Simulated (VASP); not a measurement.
# HoNb3I (Pm-3m) in VASP: a series of runs, part 2 of 2

VASP 6.6.1.

**4. Relaxation of cell and atoms, PBE**

Input file INCAR:

```
SYSTEM = HoNb3I
ALGO = Normal
EDIFF = 1E-7
EDIFFG = -0.04
ENCUT = 500
GGA = PE
GGA_COMPAT = .False.
IBRION = 2
ISIF = 3
ISMEAR = 0
LASPH = .True.
LCHARG = .False.
LMAXMIX = 6
LREAL = .False.
LWAVE = .False.
NELM = 200
NELMIN = 4
NSW = 90
PREC = Accurate
SIGMA = 0.1
```

Input file KPOINTS:

```
k-points
0
Gamma
  4 4 4
  0 0 0
```

Input file POSCAR:

```
HoNb3I
1.0
    4.8741589900      0.0000000000      0.0000000000
    0.0000000000      4.8741589900      0.0000000000
    0.0000000000      0.0000000000      4.8741589900
Ho Nb I
1 3 1
Direct
    0.0000000000      0.0000000000      0.0000000000
    0.5000000000      0.0000000000      0.0000000000
    0.0000000000      0.5000000000      0.0000000000
    0.0000000000      0.0000000000      0.5000000000
    0.5000000000      0.5000000000      0.5000000000
```

Potentials or basis: VASP PAW PBE potentials, release 64 (Ho_3, Nb_sv, I), 4f in core.

Started as:

```console
$ cat potpaw_PBE.64/Ho_3/POTCAR potpaw_PBE.64/Nb_sv/POTCAR potpaw_PBE.64/I/POTCAR > POTCAR
$ mpirun -np 1 vasp_std > vasp.out
```

OUTCAR:

```text
SYSTEM = HoNb3I
   EDIFF = 1E-7
   EDIFFG = -0.04
   ENCUT = 500
   GGA = PE
   IBRION = 2
   ISIF = 3
   ISMEAR = 0
   LASPH = .True.
   LREAL = .False.
   NELM = 200
   NELMIN = 4
   NSW = 90
   PREC = Accurate

 ion  position               nearest neighbor table
   1  0.000  0.000  0.000-   2 2.44   3 2.44   4 2.44   4 2.44   3 2.44   2 2.44
   2  0.500  0.000  0.000-   1 2.44   1 2.44
   3  0.000  0.500  0.000-   1 2.44   1 2.44
   4  0.000  0.000  0.500-   1 2.44   1 2.44
   5  0.500  0.500  0.500-

  LATTYP: Found a simple cubic cell.
 ALAT       =     4.8741589900

  Lattice vectors:

 A1 = (   4.8741589900,   0.0000000000,   0.0000000000)
 A2 = (   0.0000000000,   4.8741589900,   0.0000000000)
 A3 = (   0.0000000000,   0.0000000000,   4.8741589900)

Analysis of symmetry for initial positions (statically):
=====================================================================
 Subroutine PRICEL returns:
 Original cell was already a primitive cell.

 Routine SETGRP: Setting up the symmetry group for a
 simple cubic supercell.

 Subroutine GETGRP returns: Found 48 space group operations
 (whereof 48 operations were pure point group operations)
 out of a pool of 48 trial point group operations.

The static configuration has the point symmetry O_h .

Analysis of symmetry for dynamics (positions and initial velocities):
=====================================================================
 Subroutine PRICEL returns:
 Original cell was already a primitive cell.

 Routine SETGRP: Setting up the symmetry group for a
 simple cubic supercell.

 Subroutine GETGRP returns: Found 48 space group operations
 (whereof 48 operations were pure point group operations)
 out of a pool of 48 trial point group operations.

The dynamic configuration has the point symmetry O_h .

 Subroutine INISYM returns: Found 48 space group operations
 (whereof 48 operations are pure point group operations),
 and found     1 'primitive' translations

[... 110 lines left out ...]
   GGA     = PE    functional components
   LHFCALC =     F    Hartree Fock is set to
   AEXX    =    0.0000 exact exchange contribution
   IVDW    =     0    specifies the selected vdW correction
   LEPSILON=     F    determine dielectric tensor
   LRPA    =     F    only Hartree local field effects (RPA)
 conjugate gradient relaxation of ions
 non-spin polarized calculation
 Gauss-broadening in eV      SIGMA  =   0.10
  energy-cutoff  :      500.00
  volume of cell :      115.80
 maximum number of plane-waves:      3016
 NGX is ok and might be reduce to    36
   NGX = 17   NGY = 17   NGZ = 17

--------------------------------------- Ionic step        1  -------------------------------------------

 number of electron      54.9999995 magnetization

 Free energy of the ion-electron system (eV)
  ---------------------------------------------------
  ext. energy  EPLUGINS =         0.00000000
  ---------------------------------------------------
  free energy    TOTEN  =       -26.03803708 eV

  energy without entropy =      -26.00544145  energy(sigma->0) =      -26.02173927

------------------------ aborting loop because EDIFF is reached ----------------------------------------

  FORCE on cell =-STRESS in cart. coord.  units (eV):
  Direction    XX          YY          ZZ          XY          YZ          ZX
  --------------------------------------------------------------------------------------
  -------------------------------------------------------------------------------------
  Total        8.1376414      8.1376414      8.1376414      0.0000000     -0.0000000     -0.0000000
  in kB      112.5926544    112.5926544    112.5926544      0.0000000     -0.0000000     -0.0000000
  external PRESSURE =     112.5926544 kB  Pullay stress =       0.0000000 kB
[... 26 lines left out ...]
--------------------------------------- Ionic step        2  -------------------------------------------

 number of electron      54.9999974 magnetization

 E-fermi :   5.6769     XC(G=0):  -9.9338

 val. band max:        5.6100548870   @ k =   0.2500   0.2500   0.0000
 cond. band min:       5.6796248144   @ k =   0.5000   0.5000   0.2500
 fundamental gap:      0.0695699274
 Fermi energy:         5.6769373328

 k-point     1 :       0.0000    0.0000    0.0000
  band No.  band energies     occupation
      1     -49.4917      2.00000
      2     -49.4802      2.00000
      3     -49.4802      2.00000
      4     -25.6737      2.00000
      5     -25.6737      2.00000
      6     -25.6737      2.00000
[... 387 lines left out ...]
--------------------------------------- Ionic step        3  -------------------------------------------

 number of electron      55.0000016 magnetization

 Free energy of the ion-electron system (eV)
  ---------------------------------------------------
  ext. energy  EPLUGINS =         0.00000000
  ---------------------------------------------------
  free energy    TOTEN  =       -26.54973168 eV

  energy without entropy =      -26.50940106  energy(sigma->0) =      -26.52956637

 E-fermi :   6.6139     XC(G=0): -10.3612

 val. band max:        6.6033606132   @ k =   0.5000   0.2500   0.0000
 cond. band min:       6.6917926414   @ k =   0.5000   0.2500   0.0000
 fundamental gap:      0.0884320282
 Fermi energy:         6.6138894771

 k-point     1 :       0.0000    0.0000    0.0000
  band No.  band energies     occupation
      1     -48.4466      2.00000
      2     -48.4285      2.00000
      3     -48.4285      2.00000
      4     -24.7098      2.00000
      5     -24.7098      2.00000
      6     -24.7098      2.00000
[... 381 lines left out ...]
  FREE ENERGIE OF THE ION-ELECTRON SYSTEM (eV)
  ---------------------------------------------------
  free  energy   TOTEN  =       -26.5497316806 eV

  energy  without entropy=      -26.5094010641  energy(sigma->0) =      -26.52956637

 reached required accuracy - stopping structural energy minimisation
```

OSZICAR:

```text
N       E                     dE             d eps       ncg     rms          rms(c)
DAV:   1     0.741244305221E+03    0.74124E+03   -0.26600E+04   716   0.160E+03
DAV:   2     0.405686309006E+02   -0.70068E+03   -0.69096E+03   978   0.679E+02
DAV:   3    -0.249818904675E+02   -0.65551E+02   -0.64469E+02  1210   0.182E+02
DAV:   4    -0.325376837169E+02   -0.75558E+01   -0.73207E+01  1240   0.444E+01
[... 50 lines left out ...]
DAV:  13    -0.265497319297E+02   -0.57844E-06   -0.65996E-06   789   0.965E-03    0.541E-03
DAV:  14    -0.265497311808E+02    0.74890E-06   -0.24038E-06   750   0.900E-03    0.416E-03
DAV:  15    -0.265497318586E+02   -0.67785E-06   -0.82479E-07   830   0.710E-03    0.166E-03
DAV:  16    -0.265497316858E+02    0.17278E-06   -0.12688E-07   603   0.278E-03    0.777E-04
DAV:  17    -0.265497316806E+02    0.52669E-08   -0.27693E-08   557   0.218E-03
   3 F= -.26549732E+02 E0= -.26529566E+02  d E =-.511695E+00
```

CONTCAR:

```text
HoNb3I
   1.00000000000000
     5.0942470878907038    0.0000000000000000   -0.0000000000000000
     0.0000000000000000    5.0942470878907038   -0.0000000000000000
     0.0000000000000000   -0.0000000000000000    5.0942470878907038
  Ho              Nb              I
     1     3     1
Direct
     0.0000000000000000    0.0000000000000000    0.0000000000000000
     0.5000000000000000    0.0000000000000000    0.0000000000000000
     0.0000000000000000    0.5000000000000000    0.0000000000000000
     0.0000000000000000    0.0000000000000000    0.5000000000000000
     0.5000000000000000    0.5000000000000000    0.5000000000000000

  0.00000000E+00  0.00000000E+00  0.00000000E+00
  0.00000000E+00  0.00000000E+00  0.00000000E+00
  0.00000000E+00  0.00000000E+00  0.00000000E+00
  0.00000000E+00  0.00000000E+00  0.00000000E+00
  0.00000000E+00  0.00000000E+00  0.00000000E+00
```

Run time: 3.8 min. Hardware: 1 thread of Intel Xeon Platinum 8259CL at 2.50GHz (Skylake/Cascade Lake), shared host; peak memory 0.23 GiB.

Results:

```yaml
Free_energy: -26.5497 eV
Relaxed_volume: 26.44 Å³/atom
Relaxed_cell: a = 5.094 Å, b = 5.094 Å, c = 5.094 Å, α = 90.00°, β = 90.00°, γ = 90.00°
Space_group_after_relaxing_to_0.1_Å: Pm-3m (No. 221)
Energy_gained_by_relaxing: 102.3 meV/atom
Ionic_steps: 3
Pressure_after_relaxing: -0.1 GPa
Band_gap_on_the_k_mesh: zero (an odd number of electrons rules out a gap without spin polarisation)
```

The path:
| step | energy change (eV) | largest force (eV/Å) | pressure (GPa) | volume (Å³) |
| --- | --- | --- | --- | --- |
| 1 | 0.0000 | 0.0000 | 11.26 | 115.80 |
| 2 | -0.2894 | 0.0000 | -4.93 | 145.27 |
| 3 | -0.5117 | 0.0000 | -0.06 | 132.20 |

Final structure:
```
CELL_PARAMETERS angstrom
5.09425 0.00000 0.00000
0.00000 5.09425 0.00000
0.00000 0.00000 5.09425
ATOMIC_POSITIONS crystal
Ho 0.00000 0.00000 0.00000
Nb 0.50000 0.00000 0.00000
Nb 0.00000 0.50000 0.00000
Nb 0.00000 0.00000 0.50000
I 0.50000 0.50000 0.50000
```

Levels at points of the mesh, in eV from the Fermi level:
```tsv
k point	band 26	band 27	band 28	band 29	band 30	band 31
(0.00, 0.00, 0.00)	-1.22	-1.22	-0.62	0.56	0.56	0.56
(0.50, 0.00, 0.00)	-0.64	-0.33	-0.12	-0.12	0.15	0.87
(0.50, 0.50, 0.00)	-0.43	-0.28	0.48	0.80	0.99	0.99
(0.50, 0.50, 0.50)	-0.28	1.08	1.08	1.15	1.38	1.38
```

Caveat: spin-orbit coupling is left out, which moves the levels of the heavy elements; the 4f electrons are frozen in the core, so they carry no moment and show no levels; an odd number of electrons without spin polarisation forces a metal; a magnetic or distorted state may lie lower; the run has no spin polarisation. Spin polarisation is off, so any magnetic state and its effect on volume and gap are missing.

**5. Summary**

```tsv
task	cell	gap on the mesh (eV)	pressure (GPa)
single point	a = 4.874 Å, 5 atoms	none	11.2
single point	a = 5.068 Å, 5 atoms	none	1.0
relaxation of cell and atoms	relaxed from a = 4.874 Å, 5 atoms	none	-0.1
```

Alike in all rows: level PBE; potentials or basis VASP PAW PBE potentials, release 64 (Ho_3, Nb_sv, I), 4f in core; no spin polarisation; k mesh 4 × 4 × 4; cutoff (eV) 500; smearing gaussian 0.1 eV.

Caveats: spin-orbit coupling is left out, which moves the levels of the heavy elements; the 4f electrons are frozen in the core, so they carry no moment and show no levels; an odd number of electrons without spin polarisation forces a metal; a magnetic or distorted state may lie lower; the run has no spin polarisation; the cell stands under pressure (at least some runs).

Total energies depend on the potentials used, so only differences within one code and one set of settings carry meaning.

The gap in the log of VASP goes by the Fermi energy; the results here count the filled bands.